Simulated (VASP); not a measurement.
# TaN (P-62m) in VASP: a series of runs

Runs on TaN. Level: PBEsol. Tasks: single point.

Everything below comes from runs of VASP 6.6.1. Logs are shortened: lines on timing, memory, paths and dates and some standing lists are left out, and cuts for length are marked.

## (1) The cell of the first run

The structure is hexagonal, space group P-62m (No. 189). The conventional cell has a = 5.179 Å, b = 5.179 Å, c = 2.896 Å, α = 90.00°, β = 90.00°, γ = 120.00°. Within 3.0 Å of Ta (site symmetry -6) lie 6 N at 2.15 Å and 5 Ta at 2.90 to 2.99 Å. Within 2.7 Å of Ta (site symmetry -62m) lie 3 N at 2.04 Å. N (site symmetry m2m) has 5 Ta at 2.04 to 2.15 Å and 6 N at 2.76 to 2.90 Å within 2.9 Å.

## (2) Single point, PBEsol

INCAR reads:

```
SYSTEM = TaN
PREC = Accurate
ENCUT = 520
EDIFF = 1E-6
ISMEAR = 0
SIGMA = 0.1
LREAL = .FALSE.
LASPH = .TRUE.
NELM = 80
ALGO = Normal
ISIF = 2
LWAVE = .FALSE.
LCHARG = .TRUE.
GGA = PS
LELF = .TRUE.
LVHAR = .TRUE.
NBANDS = 33
```

KPOINTS reads:

```
Automatic mesh
0
G
  12 12 12
  0 0 0
```

POSCAR reads:

```
TaN
1.0
    5.1789208695      0.0000000000      0.0000000000
   -2.5894604347      4.4850770371      0.0000000000
    0.0000000000      0.0000000000      2.8959972775
Ta N
3 3
Direct
    0.3333333333      0.6666666667      0.5000000000
    0.6666666667      0.3333333333      0.5000000000
    0.0000000000      0.0000000000      0.0000000000
    0.3933709401      0.0000000000      0.0000000000
    0.6066290599      0.6066290599      0.0000000000
    0.0000000000      0.3933709401      0.0000000000
```

Potentials or basis: VASP PAW PBE potentials, release 64 (Ta_pv, N).

Started as:

```bash
> cat potpaw_PBE.64/Ta_pv/POTCAR potpaw_PBE.64/N/POTCAR > POTCAR
> mpirun -np 1 vasp_std > vasp.out
```

OUTCAR:

```text
SYSTEM = TaN
   PREC = Accurate
   ENCUT = 520
   EDIFF = 1E-6
   ISMEAR = 0
   LREAL = .FALSE.
   LASPH = .TRUE.
   NELM = 80
   ISIF = 2
   GGA = PS

 ion  position               nearest neighbor table
   1  0.333  0.667  0.500-   4 2.15   4 2.15   6 2.15   6 2.15   5 2.15   5 2.15   2 2.99   2 2.99
                             2 2.99   3 3.32   3 3.32   3 3.32   3 3.32   3 3.32   3 3.32
   2  0.667  0.333  0.500-   6 2.15   6 2.15   4 2.15   4 2.15   5 2.15   5 2.15   1 2.99   1 2.99
                             1 2.99   3 3.32   3 3.32   3 3.32   3 3.32   3 3.32   3 3.32
   3  0.000  0.000  0.000-   6 2.04   5 2.04   4 2.04   2 3.32   1 3.32   1 3.32   2 3.32   1 3.32
                             1 3.32   2 3.32   2 3.32   2 3.32   2 3.32   1 3.32   1 3.32
   4  0.393  0.000  0.000-   3 2.04   1 2.15   1 2.15   2 2.15   2 2.15
   5  0.607  0.607  0.000-   3 2.04   2 2.15   2 2.15   1 2.15   1 2.15
   6  0.000  0.393  0.000-   3 2.04   2 2.15   2 2.15   1 2.15   1 2.15

  LATTYP: Found a hexagonal cell.
 ALAT       =     5.1789208695
 C/A-ratio  =     0.5591893274

  Lattice vectors:

 A1 = (   5.1789208695,   0.0000000000,   0.0000000000)
 A2 = (  -2.5894604347,   4.4850770371,   0.0000000000)
 A3 = (   0.0000000000,   0.0000000000,   2.8959972775)

Analysis of symmetry for initial positions (statically):
=====================================================================
 Subroutine PRICEL returns:
 Original cell was already a primitive cell.

 Routine SETGRP: Setting up the symmetry group for a
 hexagonal supercell.

 Subroutine GETGRP returns: Found 12 space group operations
 (whereof 12 operations were pure point group operations)
 out of a pool of 24 trial point group operations.

The static configuration has the point symmetry D_3h.

Analysis of symmetry for dynamics (positions and initial velocities):
=====================================================================
 Subroutine PRICEL returns:
 Original cell was already a primitive cell.

 Routine SETGRP: Setting up the symmetry group for a
 hexagonal supercell.

 Subroutine GETGRP returns: Found 12 space group operations
 (whereof 12 operations were pure point group operations)
 out of a pool of 24 trial point group operations.

The dynamic configuration has the point symmetry D_3h.

 Subroutine INISYM returns: Found 12 space group operations
 (whereof 12 operations are pure point group operations),
 and found     1 'primitive' translations

----------------------------------------------------------------------------------------

                                     Primitive cell

  volume of cell :      67.2678

  direct lattice vectors                    reciprocal lattice vectors
     5.178920869  0.000000000  0.000000000     0.193090419  0.111480805  0.000000000
    -2.589460435  4.485077037  0.000000000     0.000000000  0.222961611  0.000000000
     0.000000000  0.000000000  2.895997277     0.000000000  0.000000000  0.345304192

  length of vectors
     5.178920869  5.178920869  2.895997277     0.222961611  0.222961611  0.345304192

  position of ions in fractional coordinates (direct lattice)
     0.333333333  0.666666667  0.500000000
     0.666666667  0.333333333  0.500000000
     0.000000000  0.000000000  0.000000000
     0.393370940  0.000000000  0.000000000
     0.606629060  0.606629060  0.000000000
     0.000000000  0.393370940  0.000000000

  ion indices of the primitive-cell ions
   primitive index   ion index
                 1           1
                 2           2
                 3           3
                 4           4
                 5           5
                 6           6

----------------------------------------------------------------------------------------

 KPOINTS: Automatic mesh

Automatic generation of k-mesh.
 Grid dimensions read from file:
 generate k-points for:   12   12   12

 Generating k-lattice:

  Cartesian coordinates                     Fractional coordinates (reciprocal lattice)
     0.016090868  0.009290067  0.000000000     0.083333333  0.000000000  0.000000000
     0.000000000  0.018580134  0.000000000     0.000000000  0.083333333  0.000000000
     0.000000000  0.000000000  0.028775349     0.000000000  0.000000000  0.083333333

  Length of vectors
     0.018580134  0.018580134  0.028775349

  Shift w.r.t. Gamma in fractional coordinates (k-lattice)
     0.000000000  0.000000000  0.000000000

 Subroutine IBZKPT returns following result:
 ===========================================

 Found    133 irreducible k-points:

 Following reciprocal coordinates:
            Coordinates               Weight
  0.000000  0.000000  0.000000      1.000000
  0.083333 -0.000000  0.000000      6.000000
  0.166667 -0.000000  0.000000      6.000000
  0.250000  0.000000  0.000000      6.000000
  0.333333 -0.000000  0.000000      6.000000
  0.416667 -0.000000  0.000000      6.000000
[... 16 lines left out ...]
  0.250000  0.000000  0.083333     12.000000
  0.333333 -0.000000  0.083333     12.000000
 [... further k-points ...]
   k-points           NKPTS =    133   k-points in BZ     NKDIM =    133   number of bands    NBANDS=     33
   number of dos      NEDOS =    301   number of ions     NIONS =      6
   total plane-waves  NPLWV =  38400
   dimension x,y,z NGX =    40 NGY =   40 NGZ =   24
   dimension x,y,z NGXF=    80 NGYF=   80 NGZF=   48
   ions per type =               3   3
   NGX,Y,Z   is equivalent  to a cutoff of  12.84, 12.84, 13.78 a.u.
   NGXF,Y,Z  is equivalent  to a cutoff of  25.68, 25.68, 27.55 a.u.
 SYSTEM =  TaN
   PREC   = accura    normal or accurate (medium, high low for compatibility)
   ISTART =      0    job   : 0-new  1-cont  2-samecut
   ICHARG =      2    charge: 1-file 2-atom 10-const
   ISPIN  =      1    spin polarized calculation?
   LNONCOLLINEAR =      F non collinear calculations
   LSORBIT =      F    spin-orbit coupling
   LASPH  =      T    aspherical Exc in radial PAW
   ENCUT  =  520.0 eV  38.22 Ry    6.18 a.u.   9.63  9.63  5.38*2*pi/ulx,y,z
   NELM   =     80;   NELMIN=  2; NELMDL= -5     # of ELM steps
   EDIFF  = 0.1E-05   stopping-criterion for ELM
   LREAL  =      F    real-space projection
   EDIFFG = 0.1E-04   stopping-criterion for IOM
   NSW    =      0    number of steps for IOM
   IBRION =     -1    ionic relax: 0-MD 1-quasi-New 2-CG
   NFREE  =      0    steps in history (QN), initial steepest desc. (CG)
   ISIF   =      2    stress and relaxation
   ISYM   =      2    0-nonsym 1-usesym 2-fastsym
   POTIM  = 0.5000    time-step for ionic-motion
   TEBEG  =    0.0;   TEEND  =   0.0 temperature during run
   PSTRESS=    0.0 pullay stress
   NELECT =      48.0000    total number of electrons
   NUPDOWN=      -1.0000    fix difference up-down
   EMIN   =  10.00;   EMAX   =-10.00  energy-range for DOS
   EFERMI =   0.00;   METHOD = LEGACY
   ISMEAR =     0;   SIGMA  =   0.10  broadening in eV -4-tet -1-fermi 0-gaus
   EFERMI_NEDOS =   21; number of points for ismear=-14 and -15
   IALGO  =     38    algorithm
   IMIX   =      4    mixing-type and parameters
     AMIX     =   0.40;   BMIX     =  1.00
     AMIX_MAG =   1.60;   BMIX_MAG =  1.00
  volume/ion in A,a.u.               =      11.21        75.66
  Fermi-wavevector in a.u.,A,eV,Ry     =   1.462916  2.764511 29.118154  2.140124
  Thomas-Fermi vector in A             =   2.579073
   LORBIT       =      0    0 simple, 1 ext, 2 COOP (PROOUT), +10 PAW based schemes
   GGA     = PS    functional components
   LHFCALC =     F    Hartree Fock is set to
   AEXX    =    0.0000 exact exchange contribution
   IVDW    =     0    specifies the selected vdW correction
   LEPSILON=     F    determine dielectric tensor
   LRPA    =     F    only Hartree local field effects (RPA)
 non-spin polarized calculation
 Gauss-broadening in eV      SIGMA  =   0.10
  energy-cutoff  :      520.00
  volume of cell :       67.27
 maximum number of plane-waves:      1836
 NGX is ok and might be reduce to    40

 number of electron      48.0000000 magnetization

 Free energy of the ion-electron system (eV)
  ---------------------------------------------------
  ext. energy  EPLUGINS =         0.00000000
  ---------------------------------------------------
  free energy    TOTEN  =       -71.45037028 eV

  energy without entropy =      -71.44813309  energy(sigma->0) =      -71.44925168

 E-fermi :   8.3872     XC(G=0): -13.2242

 val. band max:        8.3571054786   @ k =   0.2500   0.0000   0.1667
 cond. band min:       8.3962968007   @ k =   0.1667  -0.0000   0.0000
 fundamental gap:      0.0391913220
 Fermi energy:         8.3872119843

 k-point     1 :       0.0000    0.0000    0.0000
  band No.  band energies     occupation
      1     -27.8736      2.00000
      2     -27.8736      2.00000
      3     -27.5096      2.00000
      4     -27.5096      2.00000
      5     -27.3182      2.00000
      6     -27.2052      2.00000
[... 25 lines left out ...]
     32      11.5333      0.00000
     33      11.5333      0.00000

 k-point     2 :       0.0833   -0.0000    0.0000
  band No.  band energies     occupation
      1     -27.8805      2.00000
      2     -27.8727      2.00000
      3     -27.5022      2.00000
      4     -27.5006      2.00000
      5     -27.3164      2.00000
      6     -27.2068      2.00000
[... 25 lines left out ...]
     32      11.5084      0.00000
     33      11.5886      0.00000
[... 754 lines left out ...]
     32      11.8525      0.00000
     33      12.2469      0.00000

 k-point    24 :       0.3333   -0.0000    0.0833
  band No.  band energies     occupation
      1     -27.9261      2.00000
      2     -27.8089      2.00000
      3     -27.4999      2.00000
      4     -27.4113      2.00000
      5     -27.3626      2.00000
      6     -27.2882      2.00000
[... 25 lines left out ...]
     32      12.0346      0.00000
     33      12.2418      0.00000

 [... further k-points ...]

------------------------ aborting loop because EDIFF is reached ----------------------------------------

  FORCE on cell =-STRESS in cart. coord.  units (eV):
  Direction    XX          YY          ZZ          XY          YZ          ZX
  --------------------------------------------------------------------------------------
  -------------------------------------------------------------------------------------
  Total        0.3835375      0.3835375      0.3363845      0.0000000      0.0000000      0.0000000
  in kB        9.1350540      9.1350540      8.0119692      0.0000000      0.0000000      0.0000000
  external PRESSURE =       8.7606924 kB  Pullay stress =       0.0000000 kB

 VOLUME and BASIS-vectors are now :
 -----------------------------------------------------------------------------
  energy-cutoff  :      520.00
  volume of cell :       67.27
      direct lattice vectors                 reciprocal lattice vectors
     5.178920869  0.000000000  0.000000000     0.193090419  0.111480805  0.000000000
    -2.589460435  4.485077037  0.000000000     0.000000000  0.222961611  0.000000000
     0.000000000  0.000000000  2.895997277     0.000000000  0.000000000  0.345304192

 POSITION                                       TOTAL-FORCE (eV/Angst)
 -----------------------------------------------------------------------------------
     -0.00000      2.99005      1.44800        -0.000000      0.000000      0.000000
      2.58946      1.49503      1.44800        -0.000000      0.000000      0.000000
      0.00000      0.00000      0.00000        -0.000000      0.000000      0.000000
      2.03724      0.00000      0.00000         0.009160      0.000000     -0.000000
      1.57084      2.72078      0.00000        -0.004580     -0.007933      0.000000
     -1.01862      1.76430      0.00000        -0.004580      0.007933      0.000000
 -----------------------------------------------------------------------------------
    total drift:                               -0.000002     -0.000003      0.000000

  FREE ENERGIE OF THE ION-ELECTRON SYSTEM (eV)
  ---------------------------------------------------
  free  energy   TOTEN  =       -71.4503702778 eV

  energy  without entropy=      -71.4481330865  energy(sigma->0) =      -71.44925168
```

Wall time 95 s (1 thread of Intel Xeon 6975P-C (Granite Rapids), shared host); peak memory 0.35 GiB.

What came out:

```yaml
Free_energy: -71.4504 eV
Pressure: 0.9 GPa
Largest_force: 0.009 eV/Å
Band_gap_on_the_k_mesh: zero (bands 24 and 25 overlap by 3.21 eV)
```

Forces in eV/Å, atoms in the order of the input:
```
Ta   0.000  0.000  0.000
Ta   0.000  0.000  0.000
Ta   0.000  0.000  0.000
N    0.009  0.000  0.000
N   -0.005 -0.008  0.000
N   -0.005  0.008  0.000
```

Caveat: the PAW data sets were made with another functional, which shifts forces and pressure a little; spin-orbit coupling is left out, which moves the levels of the heavy elements.

(Continued in part 2 of 2.)

The gap in the log of VASP goes by the Fermi energy; the results here count the filled bands.